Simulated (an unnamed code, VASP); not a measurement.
## Two plane-wave programs on InP

INCAR

```
PREC = Accurate
ENCUT = 520
EDIFF = 1E-6
ISMEAR = 0
SIGMA = 0.05
LREAL = F
LASPH = T
NELM = 60
ALGO = Normal
ISIF = 2
LWAVE = F
LCHARG = T
GGA = CA
LELF = T
LVHAR = T
NBANDS = 16
```

The input KPOINTS:

```
regular mesh
0
Gamma
  12 12 12
```

File POSCAR:

```
InP
1.0
    0.0000000000      2.8607473555      2.8607473555
    2.8607473555      0.0000000000      2.8607473555
    2.8607473555      2.8607473555      0.0000000000
In P
1 1
Direct
    0.0000000000      0.0000000000      0.0000000000
    0.7500000000      0.7500000000      0.7500000000
```

Input for the unnamed code:

```yaml
crystal:
  lattice:
    - [0.0, 2.8607473555, 2.8607473555]
    - [2.8607473555, 0.0, 2.8607473555]
    - [2.8607473555, 2.8607473555, 0.0]
  atoms:
    - { symbol: In, position: [0.0, 0.0, 0.0] }
    - { symbol: P, position: [0.75, 0.75, 0.75] }
basis:
  ecutwfc: 420
kpoints:
  mp_grid: { grid: [12, 12, 12] }
hamiltonian:
  xc: lda
  pseudopotentials: { kind: paw, paw: { folder: soft_1 } }
scf:
  occupations: { method: gaussian, width: 0.05 }
output:
  forces: true
  stress: true
  eigenvalues: true
```

Alike in both runs: task single point; functional LDA; k mesh 12 × 12 × 12; occupations gaussian, width 0.05 eV; no spin polarisation.

|  | VASP | unnamed code |
| --- | --- | --- |
| version | VASP 6.6.1 | unnamed code |
| potentials or method | VASP PAW LDA potentials, release 64 (In_d, P), cutoff 520 eV | scalar-relativistic, plane waves, PAW |
| valence electrons in the cell | 18 | 18 |

|  | VASP | unnamed code | unnamed code less VASP |
| --- | --- | --- | --- |
| gap on the k mesh at the Fermi level (eV) | 0.90 | 0.87 | -0.030 |
| least direct gap on the mesh (eV) | 0.90 | 0.87 | -0.030 |
| pressure (GPa) | 4.4 | 4.4 | -0.02 |

LDA's correlation is that of Perdew and Zunger in VASP and of Perdew and Wang (1992) in the unnamed code.

How long it took:

- unnamed code: 2.4 s of wall time on 1 thread of an Intel Xeon 6975P-C (Granite Rapids), started by `dft run input.yaml --threads 1 --pin off --max-ram 2048MiB --backend cpu --events-out ev --progress --plain --runs-dir out`.

Each run was timed once on a shared host, so it is rough. A run may also have computed things that aren't shown. The unnamed code was a development build.
